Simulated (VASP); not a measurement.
# PtCl (F-43m) in VASP: single point with PBE

Aim: the single point of PtCl with PBE.

All numbers are computed with VASP 6.6.1; they aren't measurements. Logs are shortened: lines on timing, memory, paths and dates and some standing lists are left out, and cuts for length are marked.

### Step 1. The cell of the first run

Symmetry: F-43m, No. 216, cubic system. The conventional cell has a = 5.684 Å, b = 5.684 Å, c = 5.684 Å, α = 90.00°, β = 90.00°, γ = 90.00°. Pt (site symmetry -43m) has 4 Cl at 2.46 Å within 3.2 Å. Cl (site symmetry -43m) has 4 Pt at 2.46 Å within 3.2 Å.

### Step 2. Single point, PBE, collinear spin

INCAR reads:

```
SYSTEM = PtCl
  ALGO = Normal
  EDIFF = 1E-6
  ENCUT = 500
  GGA = PE
  GGA_COMPAT = .False.
  ISIF = 2
  ISMEAR = 0
  ISPIN = 2
  LASPH = .True.
  LCHARG = .True.
  LELF = .True.
  LMAXMIX = 4
  LORBIT = 11
  LREAL = .False.
  LVHAR = .True.
  LWAVE = .False.
  MAGMOM = 1 0
  NBANDS = 20
  NELM = 200
  PREC = Accurate
  SIGMA = 0.1
```

KPOINTS reads:

```
k-points
0
Gamma
  6 6 6
  0 0 0
```

POSCAR reads:

```
PtCl
1.0
    0.0000000000      2.8421430168      2.8421430168
    2.8421430168      0.0000000000      2.8421430168
    2.8421430168      2.8421430168      0.0000000000
Pt Cl
1 1
Direct
    0.0000000000      0.0000000000      0.0000000000
    0.7500000000      0.7500000000      0.7500000000
```

Potentials or basis: VASP PAW PBE potentials, release 64 (Pt, Cl).

The run is started by

```sh
> cat potpaw_PBE.64/Pt/POTCAR potpaw_PBE.64/Cl/POTCAR > POTCAR
> mpirun -np 1 vasp_std > vasp.out
```

OUTCAR:

```text
SYSTEM = PtCl
   EDIFF = 1E-6
   ENCUT = 500
   GGA = PE
   ISIF = 2
   ISMEAR = 0
   ISPIN = 2
   LASPH = .True.
   LORBIT = 11
   LREAL = .False.
   NELM = 200
   PREC = Accurate

 ion  position               nearest neighbor table
   1  0.000  0.000  0.000-   2 2.46   2 2.46   2 2.46   2 2.46
   2  0.750  0.750  0.750-   1 2.46   1 2.46   1 2.46   1 2.46

  LATTYP: Found a face centered cubic cell.
 ALAT       =     5.6842860336

  Lattice vectors:

 A1 = (   0.0000000000,   2.8421430168,   2.8421430168)
 A2 = (   2.8421430168,   0.0000000000,   2.8421430168)
 A3 = (   2.8421430168,   2.8421430168,   0.0000000000)

Analysis of symmetry for initial positions (statically):
=====================================================================
 Subroutine PRICEL returns:
 Original cell was already a primitive cell.

 Routine SETGRP: Setting up the symmetry group for a
 face centered cubic supercell.

 Subroutine GETGRP returns: Found 24 space group operations
 (whereof 24 operations were pure point group operations)
 out of a pool of 48 trial point group operations.

The static configuration has the point symmetry T_d .

Analysis of symmetry for dynamics (positions and initial velocities):
=====================================================================
 Subroutine PRICEL returns:
 Original cell was already a primitive cell.

 Routine SETGRP: Setting up the symmetry group for a
 face centered cubic supercell.

 Subroutine GETGRP returns: Found 24 space group operations
 (whereof 24 operations were pure point group operations)
 out of a pool of 48 trial point group operations.

The dynamic configuration has the point symmetry T_d .

Analysis of structural, dynamic, and magnetic symmetry:
=====================================================================
 Subroutine PRICEL returns:
 Original cell was already a primitive cell.

 Routine SETGRP: Setting up the symmetry group for a
 face centered cubic supercell.

 Subroutine GETGRP returns: Found 24 space group operations
 (whereof 24 operations were pure point group operations)
 out of a pool of 48 trial point group operations.

The overall configuration has the point symmetry T_d .

 Subroutine INISYM returns: Found 24 space group operations
 (whereof 24 operations are pure point group operations),
 and found     1 'primitive' translations
[... 105 lines left out ...]
     AMIX     =   0.40;   BMIX     =  1.00
     AMIX_MAG =   1.60;   BMIX_MAG =  1.00
  volume/ion in A,a.u.               =      22.96       154.93
  Fermi-wavevector in a.u.,A,eV,Ry     =   1.175534  2.221437 18.801623  1.381880
  Thomas-Fermi vector in A             =   2.311913
   LORBIT       =     11    0 simple, 1 ext, 2 COOP (PROOUT), +10 PAW based schemes
   GGA     = PE    functional components
   LHFCALC =     F    Hartree Fock is set to
   AEXX    =    0.0000 exact exchange contribution
   IVDW    =     0    specifies the selected vdW correction
   LEPSILON=     F    determine dielectric tensor
   LRPA    =     F    only Hartree local field effects (RPA)
 spin polarized calculation
 Gauss-broadening in eV      SIGMA  =   0.10
  energy-cutoff  :      500.00
  volume of cell :       45.92
 maximum number of plane-waves:      1211
 NGX is ok and might be reduce to    30

 number of electron      17.0000000 magnetization      -0.0004298

 number of electron      17.0000000 magnetization       0.0000167

 Free energy of the ion-electron system (eV)
  ---------------------------------------------------
  ext. energy  EPLUGINS =         0.00000000
  ---------------------------------------------------
  free energy    TOTEN  =        -6.48271036 eV

  energy without entropy =       -6.47139650  energy(sigma->0) =       -6.47705343

 E-fermi :   4.5653     XC(G=0):  -9.7063

 val. band max:        4.4876744647   @ k =   0.5000   0.3333   0.1667
 cond. band min:       4.6607876993   @ k =   0.3333   0.1667   0.0000
 fundamental gap:      0.1731132346
 Fermi energy:         4.5653362570

 spin component 1

 k-point     1 :       0.0000    0.0000    0.0000
  band No.  band energies     occupation
      1     -12.8027      1.00000
      2      -1.5994      1.00000
      3      -1.5994      1.00000
      4      -1.5994      1.00000
      5       2.6164      1.00000
      6       2.6164      1.00000
[... 344 lines left out ...]
      6       2.4819      1.00000
[... 12 lines left out ...]
     19      22.0895      0.00000
     20      24.5928      0.00000
 Fermi energy:         4.5653362570

 spin component 2

 k-point     1 :       0.0000    0.0000    0.0000
  band No.  band energies     occupation
      1     -12.8027      1.00000
      2      -1.5993      1.00000
      3      -1.5993      1.00000
      4      -1.5993      1.00000
      5       2.6164      1.00000
      6       2.6164      1.00000
[... 357 lines left out ...]
     19      22.0896      0.00000
     20      24.5928      0.00000

------------------------ aborting loop because EDIFF is reached ----------------------------------------

  FORCE on cell =-STRESS in cart. coord.  units (eV):
  Direction    XX          YY          ZZ          XY          YZ          ZX
  --------------------------------------------------------------------------------------
  -------------------------------------------------------------------------------------
  Total       -0.2084505     -0.2084505     -0.2084505      0.0000000      0.0000000      0.0000000
  in kB       -7.2735395     -7.2735395     -7.2735395      0.0000000      0.0000000      0.0000000
  external PRESSURE =      -7.2735395 kB  Pullay stress =       0.0000000 kB

 VOLUME and BASIS-vectors are now :
 -----------------------------------------------------------------------------
  energy-cutoff  :      500.00
  volume of cell :       45.92
      direct lattice vectors                 reciprocal lattice vectors
     0.000000000  2.842143017  2.842143017    -0.175923589  0.175923589  0.175923589
     2.842143017  0.000000000  2.842143017     0.175923589 -0.175923589  0.175923589
     2.842143017  2.842143017  0.000000000     0.175923589  0.175923589 -0.175923589

 POSITION                                       TOTAL-FORCE (eV/Angst)
 -----------------------------------------------------------------------------------
      0.00000      0.00000      0.00000         0.000000      0.000000      0.000000
      4.26321      4.26321      4.26321        -0.000000     -0.000000     -0.000000
 -----------------------------------------------------------------------------------
    total drift:                               -0.000000     -0.000000     -0.000000

  FREE ENERGIE OF THE ION-ELECTRON SYSTEM (eV)
  ---------------------------------------------------
  free  energy   TOTEN  =        -6.4827103583 eV

  energy  without entropy=       -6.4713965018  energy(sigma->0) =       -6.47705343

 total charge

# of ion       s       p       d       tot
------------------------------------------
    1        0.438   0.332   8.282   9.052
    2        1.611   3.344   0.000   4.955
--------------------------------------------------
tot          2.050   3.676   8.282  14.008

 magnetization (x)

# of ion       s       p       d       tot
------------------------------------------
    1        0.000   0.000   0.000   0.000
    2        0.000   0.000   0.000   0.000
--------------------------------------------------
tot          0.000   0.000   0.000   0.000
```

stdout:

```text
POSCAR found type information on POSCAR PtCl
 POSCAR found :  2 types and       2 ions
 scaLAPACK will be used
 LDA part: xc-table for (Slater+PW92), standard interpolation
 POSCAR, INCAR and KPOINTS ok, starting setup
 FFT: planning ... GRIDC
 FFT: planning ... GRID_SOFT
 FFT: planning ... GRID
 WAVECAR not read
 entering main loop
```

It took 34 s on 1 thread of Intel Xeon 8481C, shared host; peak memory 0.2 GiB.

Results:

```yaml
Free_energy: -6.4827 eV
Pressure: -0.7 GPa
Net_moment: 0.00 μB per cell
Valence_electrons_inside_the_program's_atomic_spheres: Pt 9.05; Cl 4.96
```

Caveat: spin-orbit coupling is left out, which moves the levels of the heavy elements.
